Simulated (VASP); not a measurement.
# Pt (Cmcm) in VASP: single point with r2SCAN

Aim: the single point of Pt with r2SCAN.

All numbers are computed with VASP 6.6.1; they aren't measurements. Logs are shortened: lines on timing, memory, paths and dates and some standing lists are left out, and cuts for length are marked.

### Step 1. The cell of the first run

The structure is orthorhombic, space group Cmcm (No. 63). The conventional cell has a = 2.723 Å, b = 4.744 Å, c = 4.782 Å, α = 90.00°, β = 90.00°, γ = 90.00°. Pt (site symmetry m2m) has 12 Pt at 2.72 to 2.92 Å within 3.6 Å.

### Step 2. Single point, r2SCAN

POSCAR reads:

```
Pt
1.0
    1.3617042197     -2.3717541735      0.0000000000
    1.3617042197      2.3717541735      0.0000000000
    0.0000000000      0.0000000000      4.7818281403
Pt
2
Direct
    0.6466307918      0.3533692082      0.2500000000
    0.3533692082      0.6466307918      0.7500000000
```

INCAR.step1 reads:

```
PREC = Accurate
ENCUT = 520
ISMEAR = 0
SIGMA = 0.1
LREAL = F
LASPH = T
NELM = 80
NBANDS = 17
GGA = PE
ALGO = Normal
EDIFF = 1E-4
LWAVE = T
LCHARG = F
```

INCAR.step2 reads:

```
PREC = Accurate
ENCUT = 520
EDIFF = 1E-6
ISMEAR = 0
SIGMA = 0.1
LREAL = F
LASPH = T
NELM = 80
ALGO = Normal
ISIF = 2
LWAVE = F
LCHARG = T
METAGGA = R2SCAN
LMIXTAU = T
LELF = T
LVHAR = T
NBANDS = 17
ISTART = 1
```

KPOINTS reads:

```
Automatic mesh
0
Gamma
  18 18 10
```

Potentials or basis: VASP PAW PBE potentials, release 64 (Pt).

On the command line:

```bash
cat potpaw_PBE.64/Pt/POTCAR > POTCAR
cp INCAR.step1 INCAR
mpirun -np 1 vasp_std > vasp.out
cp INCAR.step2 INCAR
mpirun -np 1 vasp_std > vasp.out
```

OUTCAR:

```text
PREC = Accurate
   ENCUT = 520
   EDIFF = 1E-6
   ISMEAR = 0
   LREAL = F
   LASPH = T
   NELM = 80
   ISIF = 2
   METAGGA = R2SCAN
   ISTART = 1

 ion  position               nearest neighbor table
   1  0.647  0.353  0.250-   2 2.77   2 2.77   2 2.92   2 2.92   2 2.92   2 2.92
   2  0.353  0.647  0.750-   1 2.77   1 2.77   1 2.92   1 2.92   1 2.92   1 2.92

  LATTYP: Found a base centered orthorhombic cell.
 ALAT       =     2.7234084394
 B/A-ratio  =     1.7417542952
 C/A-ratio  =     1.7558248227

  Lattice vectors:

 A1 = (   1.3617042197,  -2.3717541735,   0.0000000000)
 A2 = (   1.3617042197,   2.3717541735,   0.0000000000)
 A3 = (   0.0000000000,   0.0000000000,   4.7818281403)

Analysis of symmetry for initial positions (statically):
=====================================================================
 Subroutine PRICEL returns:
 Original cell was already a primitive cell.

 Routine SETGRP: Setting up the symmetry group for a
 base centered orthorhombic supercell.

 Subroutine GETGRP returns: Found  8 space group operations
 (whereof  4 operations were pure point group operations)
 out of a pool of  8 trial point group operations.

The static configuration has the point symmetry C_2h.
 The point group associated with its full space group is D_2h.

Analysis of symmetry for dynamics (positions and initial velocities):
=====================================================================
 Subroutine PRICEL returns:
 Original cell was already a primitive cell.

 Routine SETGRP: Setting up the symmetry group for a
 base centered orthorhombic supercell.

 Subroutine GETGRP returns: Found  8 space group operations
 (whereof  4 operations were pure point group operations)
 out of a pool of  8 trial point group operations.

The dynamic configuration has the point symmetry C_2h.
 The point group associated with its full space group is D_2h.

 Subroutine INISYM returns: Found  8 space group operations
 (whereof  4 operations are pure point group operations),
 and found     1 'primitive' translations

----------------------------------------------------------------------------------------

                                     Primitive cell

  volume of cell :      30.8870

  direct lattice vectors                    reciprocal lattice vectors
     1.361704220 -2.371754173  0.000000000     0.367186936 -0.210814428  0.000000000
     1.361704220  2.371754173  0.000000000     0.367186936  0.210814428  0.000000000
     0.000000000  0.000000000  4.781828140     0.000000000  0.000000000  0.209125040

  length of vectors
     2.734859456  2.734859456  4.781828140     0.423401664  0.423401664  0.209125040

  position of ions in fractional coordinates (direct lattice)
     0.646630792  0.353369208  0.250000000
     0.353369208  0.646630792  0.750000000

  ion indices of the primitive-cell ions
   primitive index   ion index
                 1           1
                 2           2

----------------------------------------------------------------------------------------

 KPOINTS: Automatic mesh

Automatic generation of k-mesh.
 Grid dimensions read from file:
 generate k-points for:   18   18   10

 Generating k-lattice:

  Cartesian coordinates                     Fractional coordinates (reciprocal lattice)
     0.020399274 -0.011711913  0.000000000     0.055555556  0.000000000  0.000000000
     0.020399274  0.011711913  0.000000000     0.000000000  0.055555556  0.000000000
     0.000000000  0.000000000  0.020912504     0.000000000  0.000000000  0.100000000

  Length of vectors
     0.023522315  0.023522315  0.020912504

  Shift w.r.t. Gamma in fractional coordinates (k-lattice)
     0.000000000  0.000000000  0.000000000

 Subroutine IBZKPT returns following result:
 ===========================================

 Found    546 irreducible k-points:

 Following reciprocal coordinates:
            Coordinates               Weight
  0.000000  0.000000  0.000000      1.000000
  0.055556  0.000000  0.000000      4.000000
  0.111111  0.000000  0.000000      4.000000
  0.166667  0.000000  0.000000      4.000000
  0.222222 -0.000000  0.000000      4.000000
  0.277778  0.000000  0.000000      4.000000
[... 16 lines left out ...]
 -0.277778  0.055556  0.000000      4.000000
 -0.222222  0.055556  0.000000      4.000000
 [... further k-points ...]
   k-points           NKPTS =    546   k-points in BZ     NKDIM =    546   number of bands    NBANDS=     17
   number of dos      NEDOS =    301   number of ions     NIONS =      2
   total plane-waves  NPLWV =  14400
   dimension x,y,z NGX =    20 NGY =   20 NGZ =   36
   dimension x,y,z NGXF=    40 NGYF=   40 NGZF=   72
   ions per type =               2
   NGX,Y,Z   is equivalent  to a cutoff of  12.16, 12.16, 12.52 a.u.
   NGXF,Y,Z  is equivalent  to a cutoff of  24.32, 24.32, 25.03 a.u.
 SYSTEM =  unknown system
   PREC   = accura    normal or accurate (medium, high low for compatibility)
   ISTART =      1    job   : 0-new  1-cont  2-samecut
   ICHARG =      0    charge: 1-file 2-atom 10-const
   ISPIN  =      1    spin polarized calculation?
   LNONCOLLINEAR =      F non collinear calculations
   LSORBIT =      F    spin-orbit coupling
   LASPH  =      T    aspherical Exc in radial PAW
   ENCUT  =  520.0 eV  38.22 Ry    6.18 a.u.   5.09  5.09  8.89*2*pi/ulx,y,z
   NELM   =     80;   NELMIN=  2; NELMDL=  0     # of ELM steps
   EDIFF  = 0.1E-05   stopping-criterion for ELM
   LREAL  =      F    real-space projection
   EDIFFG = 0.1E-04   stopping-criterion for IOM
   NSW    =      0    number of steps for IOM
   IBRION =     -1    ionic relax: 0-MD 1-quasi-New 2-CG
   NFREE  =      0    steps in history (QN), initial steepest desc. (CG)
   ISIF   =      2    stress and relaxation
   ISYM   =      2    0-nonsym 1-usesym 2-fastsym
   POTIM  = 0.5000    time-step for ionic-motion
   TEBEG  =    0.0;   TEEND  =   0.0 temperature during run
   PSTRESS=    0.0 pullay stress
   NELECT =      20.0000    total number of electrons
   NUPDOWN=      -1.0000    fix difference up-down
   EMIN   =  10.00;   EMAX   =-10.00  energy-range for DOS
   EFERMI =   0.00;   METHOD = LEGACY
   ISMEAR =     0;   SIGMA  =   0.10  broadening in eV -4-tet -1-fermi 0-gaus
   EFERMI_NEDOS =   21; number of points for ismear=-14 and -15
   IALGO  =     38    algorithm
   IMIX   =      4    mixing-type and parameters
     AMIX     =   0.40;   BMIX     =  1.00
     AMIX_MAG =   1.60;   BMIX_MAG =  1.00
  volume/ion in A,a.u.               =      15.44       104.22
  Fermi-wavevector in a.u.,A,eV,Ry     =   1.416313  2.676444 27.292519  2.005944
  Thomas-Fermi vector in A             =   2.537661
   LORBIT       =      0    0 simple, 1 ext, 2 COOP (PROOUT), +10 PAW based schemes
   METAGGA = R2SCAN    functional components
   LHFCALC =     F    Hartree Fock is set to
   AEXX    =    0.0000 exact exchange contribution
   IVDW    =     0    specifies the selected vdW correction
   LEPSILON=     F    determine dielectric tensor
   LRPA    =     F    only Hartree local field effects (RPA)
 non-spin polarized calculation
 Gauss-broadening in eV      SIGMA  =   0.10
  energy-cutoff  :      520.00
  volume of cell :       30.89
 maximum number of plane-waves:       847
   NGX = 11   NGY = 11   NGZ = 17

 number of electron      20.0000004 magnetization

 Free energy of the ion-electron system (eV)
  ---------------------------------------------------
  ext. energy  EPLUGINS =         0.00000000
  ---------------------------------------------------
  free energy    TOTEN  =      -102.88982145 eV

  energy without entropy =     -102.87641886  energy(sigma->0) =     -102.88312015

 E-fermi :  10.5370     XC(G=0): -14.4500

 val. band max:       10.5357718548   @ k =   0.3333   0.2778   0.3000
 cond. band min:      10.5371413161   @ k =   0.3889   0.2222   0.2000
 fundamental gap:      0.0013694613
 Fermi energy:        10.5370110467

 k-point     1 :       0.0000    0.0000    0.0000
  band No.  band energies     occupation
      1       0.3472      2.00000
      2       3.0027      2.00000
      3       6.1509      2.00000
      4       6.7659      2.00000
      5       6.9935      2.00000
      6       7.1906      2.00000
[... 9 lines left out ...]
     16      28.5833      0.00000
     17      32.5188      0.00000

 k-point     2 :       0.0556    0.0000    0.0000
  band No.  band energies     occupation
      1       0.4681      2.00000
      2       3.1144      2.00000
      3       6.1719      2.00000
      4       6.8183      2.00000
      5       7.0026      2.00000
      6       7.1444      2.00000
[... 9 lines left out ...]
     16      28.7251      0.00000
     17      31.8264      0.00000

 k-point     3 :       0.1111    0.0000    0.0000
  band No.  band energies     occupation
      1       0.8209      2.00000
      2       3.4285      2.00000
      3       6.1779      2.00000
      4       6.8666      2.00000
      5       6.9875      2.00000
      6       7.2135      2.00000
[... 9 lines left out ...]
     16      28.8923      0.00000
     17      30.4826      0.00000

 k-point     4 :       0.1667    0.0000    0.0000
  band No.  band energies     occupation
      1       1.3724      2.00000
      2       3.8629      2.00000
      3       6.1005      2.00000
      4       6.7001      2.00000
      5       6.9054      2.00000
      6       7.1350      2.00000
[... 9 lines left out ...]
     16      28.8702      0.00000
     17      29.5792      0.00000

 k-point     5 :       0.2222   -0.0000    0.0000
  band No.  band energies     occupation
      1       2.0543      2.00000
      2       4.2175      2.00000
      3       6.1219      2.00000
      4       6.1468      2.00000
      5       6.4837      2.00000
      6       7.5966      2.00000
[... 9 lines left out ...]
     16      28.2165      0.00000
     17      29.9034      0.00000

 k-point     6 :       0.2778    0.0000    0.0000
  band No.  band energies     occupation
      1       2.7415      2.00000
      2       4.2689      2.00000
      3       5.5079      2.00000
      4       6.3257      2.00000
      5       6.5473      2.00000
      6       7.5782      2.00000
[... 9 lines left out ...]
     16      27.4178      0.00000
     17      29.6767      0.00000

 k-point     7 :       0.3333    0.0000    0.0000
  band No.  band energies     occupation
      1       3.2610      2.00000
      2       4.1059      2.00000
      3       5.0007      2.00000
      4       6.4893      2.00000
      5       7.0945      2.00000
      6       7.3852      2.00000
[... 9 lines left out ...]
     16      26.6066      0.00000
     17      27.1131      0.00000

 k-point     8 :       0.3889    0.0000    0.0000
  band No.  band energies     occupation
      1       3.5232      2.00000
      2       3.9083      2.00000
      3       4.6329      2.00000
      4       6.8267      2.00000
      5       7.2290      2.00000
      6       7.4568      2.00000
[... 9 lines left out ...]
     16      24.6145      0.00000
     17      25.9264      0.00000
[... 203 lines left out ...]
      1       3.7345      2.00000
      2       3.7966      2.00000
      3       4.3806      2.00000
      4       7.0501      2.00000
      5       7.2796      2.00000
      6       7.2971      2.00000
[... 9 lines left out ...]
     16      23.6034      0.00000
     17      25.4082      0.00000

 k-point    20 :      -0.4444    0.0556    0.0000
  band No.  band energies     occupation
      1       3.6791      2.00000
      2       3.9082      2.00000
      3       4.5297      2.00000
      4       7.0511      2.00000
      5       7.0593      2.00000
      6       7.4511      2.00000
[... 9 lines left out ...]
     16      24.3893      0.00000
     17      25.7519      0.00000

 k-point    21 :      -0.3889    0.0556    0.0000
  band No.  band energies     occupation
      1       3.5173      2.00000
      2       4.0886      2.00000
      3       4.8232      2.00000
      4       6.6880      2.00000
      5       7.1187      2.00000
      6       7.2635      2.00000
[... 9 lines left out ...]
     16      26.2130      0.00000
     17      26.3234      0.00000

 k-point    22 :      -0.3333    0.0556    0.0000
  band No.  band energies     occupation
      1       3.1233      2.00000
      2       4.2901      2.00000
      3       5.2571      2.00000
      4       6.3691      2.00000
      5       6.7473      2.00000
      6       7.2472      2.00000
[... 9 lines left out ...]
     16      27.0434      0.00000
     17      28.6113      0.00000

 k-point    23 :      -0.2778    0.0556    0.0000
  band No.  band energies     occupation
      1       2.4936      2.00000
      2       4.3802      2.00000
      3       5.8254      2.00000
      4       6.0974      2.00000
      5       6.5176      2.00000
      6       7.4252      2.00000
[... 9 lines left out ...]
     16      27.8550      0.00000
     17      29.9783      0.00000

 k-point    24 :      -0.2222    0.0556    0.0000
  band No.  band energies     occupation
      1       1.7876      2.00000
      2       4.1612      2.00000
      3       5.9718      2.00000
      4       6.5189      2.00000
      5       6.6489      2.00000
      6       7.1932      2.00000
[... 9 lines left out ...]
     16      28.4728      0.00000
     17      29.8921      0.00000

 [... further k-points ...]

------------------------ aborting loop because EDIFF is reached ----------------------------------------

  FORCE on cell =-STRESS in cart. coord.  units (eV):
  Direction    XX          YY          ZZ          XY          YZ          ZX
  --------------------------------------------------------------------------------------
  -------------------------------------------------------------------------------------
  Total        0.1421782      0.1406982      0.0833016      0.0000000      0.0000000      0.0000000
  in kB        7.3750877      7.2983151      4.3210308      0.0000000      0.0000000      0.0000000
  external PRESSURE =       6.3314779 kB  Pullay stress =       0.0000000 kB

 VOLUME and BASIS-vectors are now :
 -----------------------------------------------------------------------------
  energy-cutoff  :      520.00
  volume of cell :       30.89
      direct lattice vectors                 reciprocal lattice vectors
     1.361704220 -2.371754173  0.000000000     0.367186936 -0.210814428  0.000000000
     1.361704220  2.371754173  0.000000000     0.367186936  0.210814428  0.000000000
     0.000000000  0.000000000  4.781828140     0.000000000  0.000000000  0.209125040

 POSITION                                       TOTAL-FORCE (eV/Angst)
 -----------------------------------------------------------------------------------
      1.36170     -0.69554      1.19546         0.000000     -0.009581     -0.000000
      1.36170      0.69554      3.58637         0.000000      0.009581      0.000000
 -----------------------------------------------------------------------------------
    total drift:                               -0.000000     -0.000000     -0.000000

  FREE ENERGIE OF THE ION-ELECTRON SYSTEM (eV)
  ---------------------------------------------------
  free  energy   TOTEN  =      -102.8898214499 eV

  energy  without entropy=     -102.8764188568  energy(sigma->0) =     -102.88312015
```

Wall time 6.1 min (1 thread of Intel Xeon Platinum 8559C (Emerald Rapids), shared host); peak memory 0.33 GiB.

What came out:

* Free energy: -102.8898 eV
* Pressure: 0.6 GPa
* Largest force: 0.010 eV/Å
* Band gap on the k mesh: zero (bands 10 and 11 overlap by 1.45 eV)

Forces on the atoms (eV/Å):
```
Pt   0.000 -0.010  0.000
Pt   0.000  0.010  0.000
```

Caveat: the PAW data sets were made with another functional, which shifts forces and pressure a little; spin-orbit coupling is left out, which moves the levels of the heavy elements.
